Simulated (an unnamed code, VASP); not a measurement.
CO2: VASP beside the unnamed code

File INCAR:

```
SYSTEM = CO2
PREC = Accurate
ENCUT = 520
EDIFF = 1E-8
ISMEAR = -1
SIGMA = 0.02
LREAL = .False.
LASPH = .True.
NELM = 80
ALGO = Normal
ISIF = 2
LWAVE = .False.
LCHARG = .False.
GGA = PE
LEFG = .True.
NBANDS = 44
```

The input KPOINTS:

```
regular mesh
0
Gamma
  5 4 4
  0 0 0
```

POSCAR

```
CO2
1.0
    4.7845453300      0.0000000000      0.0000000000
    0.0000000000      6.3155396400      0.0000000000
    0.0000000000      0.0000000000      5.6788908400
C O
4 8
Direct
    0.5000000000      0.8529985200      0.7500000000
    0.0000000000      0.3529985200      0.7500000000
    0.0000000000      0.6470014800      0.2500000000
    0.5000000000      0.1470014800      0.2500000000
    0.7009711200      0.1463284600      0.1335830200
    0.2990288800      0.1463284600      0.3664169800
    0.7990288800      0.6463284600      0.1335830200
    0.2009711200      0.3536715400      0.8664169800
    0.2009711200      0.6463284600      0.3664169800
    0.7990288800      0.3536715400      0.6335830200
    0.7009711200      0.8536715400      0.6335830200
    0.2990288800      0.8536715400      0.8664169800
```

Input for the unnamed code:

```yaml
crystal:
  lattice:
    - [4.78454533, 0.0, 0.0]
    - [0.0, 6.31553964, 0.0]
    - [0.0, 0.0, 5.67889084]
  atoms:
    - { symbol: C, position: [0.5, 0.85299852, 0.75] }
    - { symbol: C, position: [0.0, 0.35299852, 0.75] }
    - { symbol: C, position: [0.0, 0.64700148, 0.25] }
    - { symbol: C, position: [0.5, 0.14700148, 0.25] }
    - { symbol: O, position: [0.70097112, 0.14632846, 0.13358302] }
    - { symbol: O, position: [0.29902888, 0.14632846, 0.36641698] }
    - { symbol: O, position: [0.79902888, 0.64632846, 0.13358302] }
    - { symbol: O, position: [0.20097112, 0.35367154, 0.86641698] }
    - { symbol: O, position: [0.20097112, 0.64632846, 0.36641698] }
    - { symbol: O, position: [0.79902888, 0.35367154, 0.63358302] }
    - { symbol: O, position: [0.70097112, 0.85367154, 0.63358302] }
    - { symbol: O, position: [0.29902888, 0.85367154, 0.86641698] }
kpoints:
  mp_grid: { grid: [5, 4, 4] }
scf:
  occupations: { method: fermi_dirac, width: 0.02 }
hamiltonian:
  xc: pbe
  pseudopotentials: { kind: paw, frozen_core: stored }
output:
  forces: true
  stress: true
  populations: true
  efg: { quadrupole_moments_barn: { O: -0.02558 }, contact_densities: true }
```

Alike in both runs: task electric field gradients; functional PBE; k mesh 5 × 4 × 4; occupations fermi-dirac, width 0.02 eV; no spin polarisation.

|  | VASP | unnamed code |
| --- | --- | --- |
| version | VASP 6.6.1 | unnamed code |
| potentials or method | VASP PAW PBE potentials, release 64 (C, O) | plane-wave PAW, scalar-relativistic |
| plane-wave cutoff (eV) | 520 | 420 |
| valence electrons in the cell | 64 | 64 |

|  | VASP | unnamed code | unnamed code less VASP |
| --- | --- | --- | --- |
| gap on the k mesh at the Fermi level (eV) | 6.66 | 6.68 | +0.022 |
| pressure (GPa) | 4.0 | 2.4 | -1.57 |
| traceless stress, the component that is largest in VASP (GPa) | -2.35 | -0.51 | +1.846 |
| rms of the force components (eV/Å) | 0.372 | 0.070 | -0.3017 |
| size of Vzz on the site where it differs most (V/Å²) | 49.9 | 26.2 | -23.70 |

Atom by atom the forces differ by 0.303 eV/Å (rms over components).

Noted on VASP's run: the standard files for N, O and F lose accuracy on very short bonds.

Time and hardware:

|  | VASP | unnamed code |
| --- | --- | --- |
| wall time | not given | 11 s |
| run on | 1 core | 1 thread |
| processor | Intel Xeon 6975P-C (Granite Rapids) | Arm Neoverse V2 |
| launch command | `mpirun -np 1 vasp_std > vasp.out` | `dft run input.yaml --threads 1 --pin off --max-ram 2560MiB --backend cpu --events-out ev --progress --plain --runs-dir out` |

Each run was timed once on a host shared with other jobs, which can slow it. A time includes anything else that the run computed. The unnamed code was a development build. These times show the scale of the cost.
